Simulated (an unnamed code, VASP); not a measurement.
ZrO2: VASP beside the unnamed code

```
CELL_PARAMETERS angstrom
7.33502 -0.28599 0.75656
-0.19470 5.32495 0.04751
0.82674 0.01102 5.07335
ATOMIC_POSITIONS crystal
Zr 0.97760 0.46028 0.39716
Zr 0.19998 0.98116 0.43722
Zr 0.58277 0.51977 0.24240
Zr 0.31587 0.53271 0.84791
Zr 0.66179 0.01625 0.64992
O 0.16413 0.74215 0.15549
O 0.53605 0.76701 0.96106
O 0.78187 0.71772 0.39174
O 0.74722 0.24950 0.30769
O 0.43638 0.81102 0.51717
O 0.16746 0.25957 0.13110
O 0.08651 0.64797 0.67680
O 0.55287 0.30829 0.89701
O 0.94798 0.12430 0.63305
O 0.36626 0.30484 0.50440
```

Alike in both runs: task single point; functional PBEsol; k mesh 3 × 4 × 5; occupations gaussian, width 0.02 eV; no spin polarisation.

|  | VASP | unnamed code |
| --- | --- | --- |
| version | VASP 6.6.1 | unnamed code |
| potentials or method | VASP PAW PBE potentials, release 64 (Zr_sv, O), cutoff 520 eV | scalar-relativistic, plane waves, PAW |
| valence electrons in the cell | 120 | 120 |

The unnamed code gave:

* gap on the k mesh at the Fermi level (eV): 3.05
* least direct gap on the mesh (eV): 3.05
* rms of the force components (eV/Å): 0.017

Q: Which values does VASP return?

A: gap on the k mesh at the Fermi level (eV): 3.05; least direct gap on the mesh (eV): 3.05; rms of the force components (eV/Å): 0.020.

VASP's potentials were made for PBE, not for PBEsol. Atom by atom the forces differ by 0.015 eV/Å (rms over components). The functional is the same, so the differences come from potentials, cutoffs and numerics.

Time and hardware:

|  | VASP | unnamed code |
| --- | --- | --- |
| wall time | not given | 61 s |
| run on | 1 core | 2 threads |
| processor | Intel Xeon Platinum 8559C (Emerald Rapids) | Intel Xeon at 2.5 GHz (Skylake/Cascade Lake) |
| launch command | `mpirun -np 1 vasp_std > vasp.out` | `dft run input.yaml --threads 2 --pin off --max-ram 5120MiB --backend cpu --events-out ev --progress --plain --runs-dir out` |

Each run was timed once on a shared host, so it is rough. A time includes anything else that the run computed. The unnamed code was a development build.
